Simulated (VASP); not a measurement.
# MgB2 in VASP: a series of runs

Aim: see how the results for MgB2 move with the level of theory and the settings. Levels: r2SCAN, PBE, HSE06, PBE-based global hybrid with 35 % exact exchange. Tasks: single point.

Everything below comes from runs of VASP 6.6.1. Logs are shortened: lines on timing, memory, paths and dates and some standing lists are left out, and cuts for length are marked.

## Step 1: The cell of the first run

The typed cell holds 3 atoms: a = 3.085 Å, b = 3.085 Å, c = 3.523 Å, α = 90.00°, β = 90.00°, γ = 120.00°.

## Step 2: Single point, r2SCAN

The input, POSCAR:

```
MgB2
1.0
    3.0850000000      0.0000000000      0.0000000000
   -1.5425000000      2.6716883707      0.0000000000
    0.0000000000      0.0000000000      3.5230000000
Mg B
1 2
Direct
    0.0195880000     -0.0064130000     -0.0098050000
    0.6644080000      0.3216100000      0.4917100000
    0.3363740000      0.6663920000      0.5092550000
```

The input, INCAR.step1:

```
SYSTEM = MgB2
ALGO = Normal
EDIFF = 1E-4
ENCUT = 520
GGA = PE
ISMEAR = 0
LASPH = .True.
LCHARG = .False.
LREAL = .False.
LWAVE = .True.
NBANDS = 11
NELM = 100
PREC = Accurate
SIGMA = 0.05
```

The input, INCAR.step2:

```
SYSTEM = MgB2
ALGO = Normal
EDIFF = 1E-6
ENCUT = 520
ISIF = 2
ISMEAR = 0
ISTART = 1
LASPH = .True.
LCHARG = .False.
LMIXTAU = .True.
LREAL = .False.
LWAVE = .False.
METAGGA = R2SCAN
NBANDS = 11
NELM = 100
PREC = Accurate
SIGMA = 0.05
```

The input, KPOINTS:

```
k-points
0
Gamma
  14 14 10
  0 0 0
```

Potentials or basis: VASP PAW PBE potentials, release 64 (Mg, B).

Run with:

```console
> cat potpaw_PBE.64/Mg/POTCAR potpaw_PBE.64/B/POTCAR > POTCAR
> cp INCAR.step1 INCAR
> mpirun -np 1 vasp_std > vasp.out
> cp INCAR.step2 INCAR
> mpirun -np 1 vasp_std > vasp.out
```

OUTCAR:

```text
SYSTEM = MgB2
   EDIFF = 1E-6
   ENCUT = 520
   ISIF = 2
   ISMEAR = 0
   ISTART = 1
   LASPH = .True.
   LREAL = .False.
   METAGGA = R2SCAN
   NELM = 100
   PREC = Accurate

 ion  position               nearest neighbor table
   1  0.020  0.994  0.990-   3 2.41   2 2.46   2 2.47   3 2.47   3 2.49   3 2.51   2 2.51   2 2.52
                             2 2.53   2 2.54   3 2.56   3 2.58
   2  0.664  0.322  0.492-   3 1.75   3 1.80   3 1.80   1 2.46   1 2.47   1 2.51   1 2.52   1 2.53
                             1 2.54
   3  0.336  0.666  0.509-   2 1.75   2 1.80   2 1.80   1 2.41   1 2.47   1 2.49   1 2.51   1 2.56
                             1 2.58

  LATTYP: Found a hexagonal cell.
 ALAT       =     3.0850000000
 C/A-ratio  =     1.1419773096

  Lattice vectors:

 A1 = (   3.0850000000,   0.0000000000,   0.0000000000)
 A2 = (  -1.5425000000,   2.6716883707,   0.0000000000)
 A3 = (   0.0000000000,   0.0000000000,   3.5230000000)

Analysis of symmetry for initial positions (statically):
=====================================================================
 Subroutine PRICEL returns:
 Original cell was already a primitive cell.

 Routine SETGRP: Setting up the symmetry group for a
 hexagonal supercell.

 Subroutine GETGRP returns: Found  1 space group operations
 (whereof  1 operations were pure point group operations)
 out of a pool of 24 trial point group operations.

The static configuration has the point symmetry C_1 .

Analysis of symmetry for dynamics (positions and initial velocities):
=====================================================================
 Subroutine PRICEL returns:
 Original cell was already a primitive cell.

 Routine SETGRP: Setting up the symmetry group for a
 hexagonal supercell.

 Subroutine GETGRP returns: Found  1 space group operations
 (whereof  1 operations were pure point group operations)
 out of a pool of 24 trial point group operations.

The dynamic configuration has the point symmetry C_1 .

 Subroutine INISYM returns: Found  1 space group operations
 (whereof  1 operations are pure point group operations),
 and found     1 'primitive' translations

----------------------------------------------------------------------------------------

                                     Primitive cell

  volume of cell :      29.0371

  direct lattice vectors                    reciprocal lattice vectors
     3.085000000  0.000000000  0.000000000     0.324149109  0.187147575  0.000000000
    -1.542500000  2.671688371  0.000000000     0.000000000  0.374295150  0.000000000
     0.000000000  0.000000000  3.523000000     0.000000000  0.000000000  0.283848992

  length of vectors
     3.085000000  3.085000000  3.523000000     0.374295150  0.374295150  0.283848992

  position of ions in fractional coordinates (direct lattice)
     0.019588000  0.993587000  0.990195000
     0.664408000  0.321610000  0.491710000
     0.336374000  0.666392000  0.509255000

  ion indices of the primitive-cell ions
   primitive index   ion index
                 1           1
                 2           2
                 3           3

----------------------------------------------------------------------------------------

 KPOINTS: k-points

Automatic generation of k-mesh.
 Grid dimensions read from file:
 generate k-points for:   14   14   10

 Generating k-lattice:

  Cartesian coordinates                     Fractional coordinates (reciprocal lattice)
     0.023153508  0.013367684  0.000000000     0.071428571  0.000000000  0.000000000
     0.000000000  0.026735368  0.000000000     0.000000000  0.071428571  0.000000000
     0.000000000  0.000000000  0.028384899     0.000000000  0.000000000  0.100000000

  Length of vectors
     0.026735368  0.026735368  0.028384899

  Shift w.r.t. Gamma in fractional coordinates (k-lattice)
     0.000000000  0.000000000  0.000000000

 Subroutine IBZKPT returns following result:
 ===========================================

 Found    984 irreducible k-points:

 Following reciprocal coordinates:
            Coordinates               Weight
  0.000000  0.000000  0.000000      1.000000
  0.071429  0.000000  0.000000      2.000000
  0.000000  0.071429  0.000000      2.000000
 -0.071429  0.071429  0.000000      2.000000
  0.142857 -0.000000  0.000000      2.000000
  0.000000  0.142857  0.000000      2.000000
[... 16 lines left out ...]
  0.071429  0.071429  0.000000      2.000000
 -0.071429  0.142857  0.000000      2.000000
 [... further k-points ...]
   k-points           NKPTS =    984   k-points in BZ     NKDIM =    984   number of bands    NBANDS=     11
   number of dos      NEDOS =    301   number of ions     NIONS =      3
   total plane-waves  NPLWV =  16128
   dimension x,y,z NGX =    24 NGY =   24 NGZ =   28
   dimension x,y,z NGXF=    48 NGYF=   48 NGZF=   56
   ions per type =               1   2
   NGX,Y,Z   is equivalent  to a cutoff of  12.93, 12.93, 13.21 a.u.
   NGXF,Y,Z  is equivalent  to a cutoff of  25.87, 25.87, 26.43 a.u.
 SYSTEM =  MgB2
   PREC   = accura    normal or accurate (medium, high low for compatibility)
   ISTART =      1    job   : 0-new  1-cont  2-samecut
   ICHARG =      0    charge: 1-file 2-atom 10-const
   ISPIN  =      1    spin polarized calculation?
   LNONCOLLINEAR =      F non collinear calculations
   LSORBIT =      F    spin-orbit coupling
   LASPH  =      T    aspherical Exc in radial PAW
   ENCUT  =  520.0 eV  38.22 Ry    6.18 a.u.   5.74  5.74  6.55*2*pi/ulx,y,z
   NELM   =    100;   NELMIN=  2; NELMDL=  0     # of ELM steps
   EDIFF  = 0.1E-05   stopping-criterion for ELM
   LREAL  =      F    real-space projection
   EDIFFG = 0.1E-04   stopping-criterion for IOM
   NSW    =      0    number of steps for IOM
   IBRION =     -1    ionic relax: 0-MD 1-quasi-New 2-CG
   NFREE  =      0    steps in history (QN), initial steepest desc. (CG)
   ISIF   =      2    stress and relaxation
   ISYM   =      2    0-nonsym 1-usesym 2-fastsym
   POTIM  = 0.5000    time-step for ionic-motion
   TEBEG  =    0.0;   TEEND  =   0.0 temperature during run
   PSTRESS=    0.0 pullay stress
   NELECT =       8.0000    total number of electrons
   NUPDOWN=      -1.0000    fix difference up-down
   EMIN   =  10.00;   EMAX   =-10.00  energy-range for DOS
   EFERMI =   0.00;   METHOD = LEGACY
   ISMEAR =     0;   SIGMA  =   0.05  broadening in eV -4-tet -1-fermi 0-gaus
   EFERMI_NEDOS =   21; number of points for ismear=-14 and -15
   IALGO  =     38    algorithm
   IMIX   =      4    mixing-type and parameters
     AMIX     =   0.40;   BMIX     =  1.00
     AMIX_MAG =   1.60;   BMIX_MAG =  1.00
  volume/ion in A,a.u.               =       9.68        65.32
  Fermi-wavevector in a.u.,A,eV,Ry     =   1.065255  2.013040 15.439462  1.134768
  Thomas-Fermi vector in A             =   2.200801
   LORBIT       =      0    0 simple, 1 ext, 2 COOP (PROOUT), +10 PAW based schemes
   METAGGA = R2SCAN    functional components
   LHFCALC =     F    Hartree Fock is set to
   AEXX    =    0.0000 exact exchange contribution
   IVDW    =     0    specifies the selected vdW correction
   LEPSILON=     F    determine dielectric tensor
   LRPA    =     F    only Hartree local field effects (RPA)
 non-spin polarized calculation
 Gauss-broadening in eV      SIGMA  =   0.05
  energy-cutoff  :      520.00
  volume of cell :       29.04
 maximum number of plane-waves:       806
   NGX = 11   NGY = 11   NGZ = 13

 number of electron       8.0000000 magnetization

 Free energy of the ion-electron system (eV)
  ---------------------------------------------------
  ext. energy  EPLUGINS =         0.00000000
  ---------------------------------------------------
  free energy    TOTEN  =       -19.36290366 eV

  energy without entropy =      -19.36194735  energy(sigma->0) =      -19.36242550

 E-fermi :   5.2799     XC(G=0): -11.5274

 val. band max:        5.2785914301   @ k =   0.0000  -0.1429   0.3000
 cond. band min:       5.2807246042   @ k =   0.0000   0.1429   0.3000
 fundamental gap:      0.0021331741
 Fermi energy:         5.2798952947

 k-point     1 :       0.0000    0.0000    0.0000
  band No.  band energies     occupation
      1      -7.9419      2.00000
      2       2.1523      2.00000
      3       5.4595      0.00000
      4       5.8729      0.00000
      5       7.2120      0.00000
      6      11.6516      0.00000
      7      12.1237      0.00000
      8      13.7391      0.00000
      9      16.0996      0.00000
     10      19.0743      0.00000
     11      22.4955      0.00000

 k-point     2 :       0.0714    0.0000    0.0000
  band No.  band energies     occupation
      1      -7.8484      2.00000
      2       2.2434      2.00000
      3       5.1224      1.99999
      4       5.4760      0.00000
      5       7.2898      0.00000
      6      11.7057      0.00000
      7      12.4813      0.00000
      8      13.9624      0.00000
      9      15.7428      0.00000
     10      19.5162      0.00000
     11      22.0680      0.00000

 k-point     3 :       0.0000    0.0714    0.0000
  band No.  band energies     occupation
      1      -7.8485      2.00000
      2       2.2446      2.00000
      3       4.9856      2.00000
      4       5.6214      0.00000
      5       7.2962      0.00000
      6      12.0262      0.00000
      7      12.1057      0.00000
      8      13.9832      0.00000
      9      15.7220      0.00000
     10      19.5308      0.00000
     11      22.0188      0.00000
[... 267 lines left out ...]
 k-point    23 :       0.0714    0.0714    0.0000
  band No.  band energies     occupation
      1      -7.6621      2.00000
      2       2.4274      2.00000
      3       4.2836      2.00000
      4       5.0674      2.00000
      5       7.4736      0.00000
      6      12.0759      0.00000
      7      12.5485      0.00000
      8      14.5444      0.00000
      9      15.0557      0.00000
     10      20.3266      0.00000
     11      21.4060      0.00000

 k-point    24 :      -0.0714    0.1429    0.0000
  band No.  band energies     occupation
      1      -7.6621      2.00000
      2       2.4272      2.00000
      3       4.2928      2.00000
      4       5.0574      2.00000
      5       7.4726      0.00000
      6      12.0582      0.00000
      7      12.5685      0.00000
      8      14.5486      0.00000
      9      15.0561      0.00000
     10      20.3201      0.00000
     11      21.4165      0.00000

 [... further k-points ...]

------------------------ aborting loop because EDIFF is reached ----------------------------------------

  FORCE on cell =-STRESS in cart. coord.  units (eV):
  Direction    XX          YY          ZZ          XY          YZ          ZX
  --------------------------------------------------------------------------------------
  -------------------------------------------------------------------------------------
  Total       -0.5230692     -0.3356472     -0.3692504     -0.0037213      0.0132635     -0.0551145
  in kB      -28.8613140    -18.5199602    -20.3740768     -0.2053315      0.7318392     -3.0410439
  external PRESSURE =     -22.5851170 kB  Pullay stress =       0.0000000 kB

 VOLUME and BASIS-vectors are now :
 -----------------------------------------------------------------------------
  energy-cutoff  :      520.00
  volume of cell :       29.04
      direct lattice vectors                 reciprocal lattice vectors
     3.085000000  0.000000000  0.000000000     0.324149109  0.187147575  0.000000000
    -1.542500000  2.671688371  0.000000000     0.000000000  0.374295150  0.000000000
     0.000000000  0.000000000  3.523000000     0.000000000  0.000000000  0.283848992

 POSITION                                       TOTAL-FORCE (eV/Angst)
 -----------------------------------------------------------------------------------
     -1.47218      2.65455      3.48846        -0.295234      0.007302      0.236587
      1.55362      0.85924      1.73229         0.138816      0.171497      0.490596
      0.00980      1.78039      1.79411         0.156418     -0.178798     -0.727183
 -----------------------------------------------------------------------------------
    total drift:                               -0.000177      0.000611     -0.000277

  FREE ENERGIE OF THE ION-ELECTRON SYSTEM (eV)
  ---------------------------------------------------
  free  energy   TOTEN  =       -19.3629036624 eV

  energy  without entropy=      -19.3619473470  energy(sigma->0) =      -19.36242550
```

Wall time 7.6 min (1 thread of AMD EPYC 9R45 (Zen 5), shared host); peak memory 0.4 GiB.

What came out:

| Quantity | Value |
| --- | --- |
| Free energy | -19.3629 eV |
| Pressure | -2.3 GPa |
| Largest force | 0.765 eV/Å |
| Band gap on the k mesh | zero (bands 4 and 5 overlap by 3.32 eV) |

Forces in eV/Å, atoms in the order of the input:
```
Mg  -0.295  0.007  0.237
B    0.139  0.171  0.491
B    0.156 -0.179 -0.727
```

Stress tensor (GPa, compression positive):
```
-2.89 -0.02 -0.30
-0.02 -1.85  0.07
-0.30  0.07 -2.04
```

Caveat: the PAW data sets were made with another functional, which shifts forces and pressure a little.

## Step 3: Single point, PBE

The input, INCAR:

```
ALGO     = Normal         # electronic algorithm
EDIFF    = 1E-6           # SCF threshold, eV
ENCUT    = 840            # plane-wave cutoff, eV
GGA      = PE             # functional
GGA_COMPAT= F            
ISIF     = 2              # what is computed and relaxed
ISMEAR   = 0              # smearing method
LASPH    = T              # aspherical terms in the spheres
LCHARG   = F              # write CHGCAR
LREAL    = F              # projectors in reciprocal space
LWAVE    = F              # write WAVECAR
NBANDS   = 15             # bands
NELM     = 120            # most SCF steps
PREC     = Accurate       # precision mode
SIGMA    = 0.1            # smearing width, eV
```

The input, KPOINTS:

```
k-points
0
Gamma
  16 16 12
```

The input, POSCAR:

```
MgB2
1.0
    3.0850000000      0.0000000000      0.0000000000
   -1.5425000000      2.6716883707      0.0000000000
    0.0000000000      0.0000000000      3.5230000000
Mg B
1 2
Direct
    0.0000000000      0.0000000000      0.0000000000
    0.6666666667      0.3333333333      0.5000000000
    0.3333333333      0.6666666667      0.5000000000
```

Potentials or basis: VASP PAW PBE potentials, release 64 (Mg_sv, B).

Run with:

```console
> cat potpaw_PBE.64/Mg_sv/POTCAR potpaw_PBE.64/B/POTCAR > POTCAR
> mpirun -np 1 vasp_std > vasp.out
```

It took 2.7 min on 1 thread of AMD EPYC 7R13 (Zen 3), shared host; peak memory 0.26 GiB.

The run converged. Its results:

```yaml
Free_energy: -15.3126 eV
Pressure: -1.2 GPa
Band_gap_on_the_k_mesh: zero (bands 8 and 9 overlap by 2.96 eV)
```

Stress tensor (GPa, compression positive):
```
-1.56  0.00  0.00
 0.00 -1.56  0.00
 0.00  0.00 -0.34
```

Levels at points of the mesh, in eV from the Fermi level:
```csv
k point,band 4,band 5,band 6,band 7,band 8,band 9,band 10,band 11,band 12,band 13
"(0.00, 0.00, 0.00)",-41.86,-12.39,-2.91,0.37,0.37,1.68,6.31,6.31,8.09,9.94
"(0.50, 0.00, 0.00)",-41.85,-8.51,-7.81,-2.16,0.23,3.09,3.89,5.35,7.12,12.59
"(0.00, 0.00, 0.50)",-41.86,-11.11,-7.39,0.74,0.74,6.64,6.64,7.96,9.84,9.99
"(0.50, 0.00, 0.50)",-41.86,-7.55,-6.89,-3.52,-1.87,-1.27,5.71,8.79,8.93,13.05
```

## Step 4: Single point, PBE

The input, INCAR:

```
ALGO = Normal
EDIFF = 1E-6
ENCUT = 840
GGA = PE
GGA_COMPAT = False
ISIF = 2
ISMEAR = 0
LASPH = True
LCHARG = True
LELF = True
LREAL = False
LVHAR = True
LWAVE = False
NBANDS = 15
NELM = 120
PREC = Accurate
SIGMA = 0.1
```

The input, KPOINTS:

```
k-points
0
Gamma
  14 14 10
```

POSCAR is that of step 3.

Run with:

```console
> cat potpaw_PBE.64/Mg_sv/POTCAR potpaw_PBE.64/B/POTCAR > POTCAR
> mpirun -np 1 vasp_std > vasp.out
```

Wall time 2.1 min (1 thread of Intel Xeon Platinum 8488C (Sapphire Rapids), shared host); peak memory 0.26 GiB.

The run converged. Its results:

| Property | Result |
| --- | --- |
| Free energy | -15.3096 eV |
| Pressure | -1.1 GPa |
| Band gap on the k mesh | zero (bands 8 and 9 overlap by 3.00 eV) |

Stress tensor (GPa, compression positive):
```
-1.44  0.00  0.00
 0.00 -1.44  0.00
 0.00  0.00 -0.44
```

Levels at points of the mesh, in eV from the Fermi level:
| k point | band 4 | band 5 | band 6 | band 7 | band 8 | band 9 | band 10 | band 11 | band 12 | band 13 |
| --- | --- | --- | --- | --- | --- | --- | --- | --- | --- | --- |
| (0.00, 0.00, 0.00) | -41.86 | -12.40 | -2.91 | 0.37 | 0.37 | 1.67 | 6.31 | 6.31 | 8.08 | 9.94 |
| (0.50, 0.00, 0.00) | -41.86 | -8.51 | -7.81 | -2.16 | 0.22 | 3.09 | 3.88 | 5.34 | 7.12 | 12.59 |
| (0.00, 0.00, 0.50) | -41.87 | -11.11 | -7.40 | 0.74 | 0.74 | 6.64 | 6.64 | 7.95 | 9.84 | 9.99 |
| (0.50, 0.00, 0.50) | -41.86 | -7.55 | -6.90 | -3.53 | -1.87 | -1.27 | 5.70 | 8.79 | 8.92 | 13.04 |

## Step 5: Single point, HSE06

This run uses another cell than the first one, of 9.44 Å³/atom.

The input, POSCAR:

```
MgB2
1.0
    3.0884793736      0.0000000000      0.0000000000
   -1.5442396868      2.6747015966      0.0000000000
    0.0000000000      0.0000000000      3.4292367126
Mg B
1 2
Direct
    0.0000000000      0.0000000000      0.0000000000
    0.6666666667      0.3333333333      0.5000000000
    0.3333333333      0.6666666667      0.5000000000
```

The input, INCAR.step1:

```
SYSTEM = MgB2
  PREC = Accurate
  ENCUT = 520
  EDIFF = 1E-5
  ISMEAR = -1
  SIGMA = 0.05
  LREAL = .FALSE.
  LASPH = .TRUE.
  NELM = 100
  ALGO = Normal
  ISIF = 2
  LWAVE = .TRUE.
  NBANDS = 11
  GGA = PE
```

The input, INCAR.step2:

```
SYSTEM = MgB2
  PREC = Accurate
  ENCUT = 520
  EDIFF = 1E-6
  ISMEAR = -1
  SIGMA = 0.05
  LREAL = .FALSE.
  LASPH = .TRUE.
  NELM = 100
  ALGO = Normal
  ISIF = 2
  LWAVE = .FALSE.
  LCHARG = .TRUE.
  GGA = PE
  LHFCALC = .TRUE.
  HFSCREEN = 0.2079
  PRECFOCK = Normal
  LELF = .TRUE.
  LVHAR = .TRUE.
  NBANDS = 11
  ISTART = 1
```

The input, KPOINTS:

```
Automatic mesh
0
G
  6 6 4
  0 0 0
```

Potentials or basis: VASP PAW PBE potentials, release 64 (Mg, B).

Run with:

```console
> cat potpaw_PBE.64/Mg/POTCAR potpaw_PBE.64/B/POTCAR > POTCAR
> cp INCAR.step1 INCAR
> mpirun -np 1 vasp_std > vasp.out
> cp INCAR.step2 INCAR
> mpirun -np 1 vasp_std > vasp.out
```

Run time: 8.2 min. Hardware: 1 thread of Intel Xeon Platinum 8259CL at 2.50GHz (Skylake/Cascade Lake), shared host; peak memory 0.25 GiB.

It converged, with:

- Free energy: -16.7497 eV
- Pressure: -0.2 GPa
- Band gap on the k mesh: zero (bands 4 and 5 overlap by 4.78 eV)

Stress tensor (GPa, compression positive):
```
-0.17  0.00  0.00
 0.00 -0.17  0.00
 0.00  0.00 -0.29
```

Levels at points of the mesh, in eV from the Fermi level:
| k point | band 2 | band 3 | band 4 | band 5 | band 6 | band 7 |
| --- | --- | --- | --- | --- | --- | --- |
| (0.00, 0.00, 0.00) | -3.31 | -0.26 | -0.26 | 2.41 | 6.63 | 6.63 |
| (0.50, 0.00, 0.00) | -9.36 | -3.09 | 0.40 | 3.72 | 4.06 | 6.26 |
| (0.00, 0.00, 0.50) | -8.67 | 0.29 | 0.29 | 7.04 | 7.04 | 8.73 |
| (0.50, 0.00, 0.50) | -8.24 | -4.35 | -2.70 | -1.56 | 6.13 | 9.43 |

Caveat: the k points lie up to 0.46 Å⁻¹ apart, too coarse for converged energies and pressures of a metal; the PAW data sets were made with another functional, which shifts forces and pressure a little.

(Continued in part 2 of 2.)

The gap in the log of VASP goes by the Fermi energy; the results here count the filled bands.